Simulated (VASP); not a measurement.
# MgF2 (fluorite type) (Fm-3m) in VASP: a series of runs, part 2 of 2

VASP 6.6.1. Earlier steps stand in the parts before.

**3. Single point, PBE (10.41 Å³/atom)**

Input file INCAR:

```
ALGO     = Normal         # electronic algorithm
EDIFF    = 1E-6           # SCF threshold, eV
ENCUT    = 600            # plane-wave cutoff, eV
GGA      = PE             # functional
GGA_COMPAT= F            
ISIF     = 2              # what is computed and relaxed
ISMEAR   = -1             # smearing method
LASPH    = T              # aspherical terms in the spheres
LCHARG   = F              # write CHGCAR
LREAL    = F              # projectors in reciprocal space
LWAVE    = F              # write WAVECAR
NBANDS   = 15             # bands
NELM     = 120            # most SCF steps
PREC     = Accurate       # precision mode
SIGMA    = 0.08           # smearing width, eV
```

Input file KPOINTS:

```
k-points
0
Gamma
  11 11 11
```

Input file POSCAR:

```
MgF2
1.0
    0.0000000000      2.4994111199      2.4994111199
    2.4994111199      0.0000000000      2.4994111199
    2.4994111199      2.4994111199      0.0000000000
Mg F
1 2
Direct
    0.0000000000      0.0000000000      0.0000000000
    0.2500000000      0.2500000000      0.2500000000
    0.7500000000      0.7500000000      0.7500000000
```

Potentials or basis: VASP PAW PBE potentials, release 64 (Mg, F).

Command:

```console
cat potpaw_PBE.64/Mg/POTCAR potpaw_PBE.64/F/POTCAR > POTCAR
mpirun -np 1 vasp_std > vasp.out
```

OUTCAR:

```text
EDIFF = 1E-6
   ENCUT = 600
   GGA = PE
   ISIF = 2
   ISMEAR = -1
   LASPH = T
   LREAL = F
   NELM = 120
   PREC = Accurate

 ion  position               nearest neighbor table
   1  0.000  0.000  0.000-   3 2.16   3 2.16   3 2.16   2 2.16   3 2.16   2 2.16   2 2.16   2 2.16

   2  0.250  0.250  0.250-   1 2.16   1 2.16   1 2.16   1 2.16
   3  0.750  0.750  0.750-   1 2.16   1 2.16   1 2.16   1 2.16

  LATTYP: Found a face centered cubic cell.
 ALAT       =     4.9988222398

  Lattice vectors:

 A1 = (   0.0000000000,   2.4994111199,   2.4994111199)
 A2 = (   2.4994111199,   0.0000000000,   2.4994111199)
 A3 = (   2.4994111199,   2.4994111199,   0.0000000000)

Analysis of symmetry for initial positions (statically):
=====================================================================
 Subroutine PRICEL returns:
 Original cell was already a primitive cell.

 Routine SETGRP: Setting up the symmetry group for a
 face centered cubic supercell.

 Subroutine GETGRP returns: Found 48 space group operations
 (whereof 48 operations were pure point group operations)
 out of a pool of 48 trial point group operations.

The static configuration has the point symmetry O_h .

Analysis of symmetry for dynamics (positions and initial velocities):
=====================================================================
 Subroutine PRICEL returns:
 Original cell was already a primitive cell.

 Routine SETGRP: Setting up the symmetry group for a
 face centered cubic supercell.

 Subroutine GETGRP returns: Found 48 space group operations
 (whereof 48 operations were pure point group operations)
 out of a pool of 48 trial point group operations.

The dynamic configuration has the point symmetry O_h .

 Subroutine INISYM returns: Found 48 space group operations
 (whereof 48 operations are pure point group operations),
 and found     1 'primitive' translations

----------------------------------------------------------------------------------------

                                     Primitive cell

  volume of cell :      31.2279

  direct lattice vectors                    reciprocal lattice vectors
     0.000000000  2.499411120  2.499411120    -0.200047122  0.200047122  0.200047122
     2.499411120  0.000000000  2.499411120     0.200047122 -0.200047122  0.200047122
     2.499411120  2.499411120  0.000000000     0.200047122  0.200047122 -0.200047122

  length of vectors
     3.534701104  3.534701104  3.534701104     0.346491778  0.346491778  0.346491778

  position of ions in fractional coordinates (direct lattice)
     0.000000000  0.000000000  0.000000000
     0.250000000  0.250000000  0.250000000
     0.750000000  0.750000000  0.750000000

  ion indices of the primitive-cell ions
   primitive index   ion index
                 1           1
                 2           2
                 3           3

----------------------------------------------------------------------------------------

 KPOINTS: k-points

Automatic generation of k-mesh.
 Grid dimensions read from file:
 generate k-points for:   11   11   11

 Generating k-lattice:

  Cartesian coordinates                     Fractional coordinates (reciprocal lattice)
    -0.018186102  0.018186102  0.018186102     0.090909091  0.000000000  0.000000000
     0.018186102 -0.018186102  0.018186102     0.000000000  0.090909091  0.000000000
     0.018186102  0.018186102 -0.018186102     0.000000000  0.000000000  0.090909091

  Length of vectors
     0.031499253  0.031499253  0.031499253

  Shift w.r.t. Gamma in fractional coordinates (k-lattice)
     0.000000000  0.000000000  0.000000000

 Subroutine IBZKPT returns following result:
 ===========================================

 Found     56 irreducible k-points:

 Following reciprocal coordinates:
            Coordinates               Weight
  0.000000  0.000000  0.000000      1.000000
  0.090909  0.000000  0.000000      8.000000
  0.181818  0.000000  0.000000      8.000000
  0.272727  0.000000  0.000000      8.000000
  0.363636  0.000000  0.000000      8.000000
  0.454545  0.000000  0.000000      8.000000
[... 16 lines left out ...]
 -0.272727  0.181818  0.000000     24.000000
 -0.181818  0.181818  0.000000     12.000000
 [... further k-points ...]
   k-points           NKPTS =     56   k-points in BZ     NKDIM =     56   number of bands    NBANDS=     15
   number of dos      NEDOS =    301   number of ions     NIONS =      3
   total plane-waves  NPLWV =  21952
   dimension x,y,z NGX =    28 NGY =   28 NGZ =   28
   dimension x,y,z NGXF=    56 NGYF=   56 NGZF=   56
   ions per type =               1   2
   NGX,Y,Z   is equivalent  to a cutoff of  13.17, 13.17, 13.17 a.u.
   NGXF,Y,Z  is equivalent  to a cutoff of  26.34, 26.34, 26.34 a.u.
 SYSTEM =  unknown system
   PREC   = accura    normal or accurate (medium, high low for compatibility)
   ISTART =      0    job   : 0-new  1-cont  2-samecut
   ICHARG =      2    charge: 1-file 2-atom 10-const
   ISPIN  =      1    spin polarized calculation?
   LNONCOLLINEAR =      F non collinear calculations
   LSORBIT =      F    spin-orbit coupling
   LASPH  =      T    aspherical Exc in radial PAW
   ENCUT  =  600.0 eV  44.10 Ry    6.64 a.u.   7.06  7.06  7.06*2*pi/ulx,y,z
   NELM   =    120;   NELMIN=  2; NELMDL= -5     # of ELM steps
   EDIFF  = 0.1E-05   stopping-criterion for ELM
   LREAL  =      F    real-space projection
   EDIFFG = 0.1E-04   stopping-criterion for IOM
   NSW    =      0    number of steps for IOM
   IBRION =     -1    ionic relax: 0-MD 1-quasi-New 2-CG
   NFREE  =      0    steps in history (QN), initial steepest desc. (CG)
   ISIF   =      2    stress and relaxation
   ISYM   =      2    0-nonsym 1-usesym 2-fastsym
   POTIM  = 0.5000    time-step for ionic-motion
   TEBEG  =    0.0;   TEEND  =   0.0 temperature during run
   PSTRESS=    0.0 pullay stress
   NELECT =      16.0000    total number of electrons
   NUPDOWN=      -1.0000    fix difference up-down
   EMIN   =  10.00;   EMAX   =-10.00  energy-range for DOS
   EFERMI =   0.00;   METHOD = LEGACY
   ISMEAR =    -1;   SIGMA  =   0.08  broadening in eV -4-tet -1-fermi 0-gaus
   EFERMI_NEDOS =   21; number of points for ismear=-14 and -15
   IALGO  =     38    algorithm
   IMIX   =      4    mixing-type and parameters
     AMIX     =   0.40;   BMIX     =  1.00
     AMIX_MAG =   1.60;   BMIX_MAG =  1.00
  volume/ion in A,a.u.               =      10.41        70.25
  Fermi-wavevector in a.u.,A,eV,Ry     =   1.309987  2.475517 23.348510  1.716067
  Thomas-Fermi vector in A             =   2.440549
   LORBIT       =      0    0 simple, 1 ext, 2 COOP (PROOUT), +10 PAW based schemes
   GGA     = PE    functional components
   LHFCALC =     F    Hartree Fock is set to
   AEXX    =    0.0000 exact exchange contribution
   IVDW    =     0    specifies the selected vdW correction
   LEPSILON=     F    determine dielectric tensor
   LRPA    =     F    only Hartree local field effects (RPA)
 non-spin polarized calculation
  energy-cutoff  :      600.00
  volume of cell :       31.23
 maximum number of plane-waves:      1054
   NGX = 15   NGY = 15   NGZ = 15

 number of electron      15.9999989 magnetization

 Free energy of the ion-electron system (eV)
  ---------------------------------------------------
  ext. energy  EPLUGINS =         0.00000000
  ---------------------------------------------------
  free energy    TOTEN  =       -15.29092362 eV

  energy without entropy =      -15.29092362  energy(sigma->0) =      -15.29092362

 E-fermi :   1.6628     XC(G=0): -10.0245

 val. band max:       -0.1298958946   @ k =  -0.4545   0.4545   0.0000
 cond. band min:       6.0275483329   @ k =   0.0000   0.0000   0.0000
 fundamental gap:      6.1574442275
 Fermi energy:         1.6627709999

 k-point     1 :       0.0000    0.0000    0.0000
  band No.  band energies     occupation
      1     -21.3440      2.00000
      2     -19.5663      2.00000
      3      -2.6830      2.00000
      4      -2.6830      2.00000
      5      -2.6830      2.00000
      6      -0.7536      2.00000
      7      -0.7536      2.00000
      8      -0.7536      2.00000
      9       6.0275      0.00000
     10      14.6029      0.00000
     11      14.6029      0.00000
     12      14.6029      0.00000
     13      18.2048      0.00000
     14      18.2048      0.00000
[... 401 lines left out ...]
      2     -19.8879      2.00000
      3      -3.1647      2.00000
      4      -2.2754      2.00000
      5      -2.1620      2.00000
      6      -2.0868      2.00000
      7      -1.6227      2.00000
      8      -0.5785      2.00000
      9       8.4390      0.00000
     10      12.9426      0.00000
     11      15.5144      0.00000
     12      15.8987      0.00000
     13      17.8174      0.00000
     14      18.1416      0.00000
     15      22.9952      0.00000

 [... further k-points ...]
[... 5 lines left out ...]
  --------------------------------------------------------------------------------------
  -------------------------------------------------------------------------------------
  Total       -0.2167818     -0.2167818     -0.2167818     -0.0000000     -0.0000000      0.0000000
  in kB      -11.1221895    -11.1221895    -11.1221895     -0.0000000     -0.0000000      0.0000000
  external PRESSURE =     -11.1221895 kB  Pullay stress =       0.0000000 kB

 VOLUME and BASIS-vectors are now :
 -----------------------------------------------------------------------------
  energy-cutoff  :      600.00
  volume of cell :       31.23
      direct lattice vectors                 reciprocal lattice vectors
     0.000000000  2.499411120  2.499411120    -0.200047122  0.200047122  0.200047122
     2.499411120  0.000000000  2.499411120     0.200047122 -0.200047122  0.200047122
     2.499411120  2.499411120  0.000000000     0.200047122  0.200047122 -0.200047122

 POSITION                                       TOTAL-FORCE (eV/Angst)
 -----------------------------------------------------------------------------------
      0.00000      0.00000      0.00000        -0.000000     -0.000000     -0.000000
      1.24971      1.24971      1.24971         0.000000      0.000000      0.000000
      3.74912      3.74912      3.74912        -0.000000      0.000000     -0.000000
 -----------------------------------------------------------------------------------
    total drift:                                0.000000      0.000000      0.000000

  FREE ENERGIE OF THE ION-ELECTRON SYSTEM (eV)
  ---------------------------------------------------
  free  energy   TOTEN  =       -15.2909236158 eV

  energy  without entropy=      -15.2909236158  energy(sigma->0) =      -15.29092362
```

Wall time 37 s (1 thread of Intel Xeon 8259CL, shared host); peak memory 0.18 GiB.

What came out:

* Free energy: -15.2909 eV
* Pressure: -1.1 GPa
* Band gap on the k mesh: 6.16 eV (least direct gap 6.78 eV)

Caveat: an odd mesh through Γ misses points on the zone boundary, where band edges can lie.
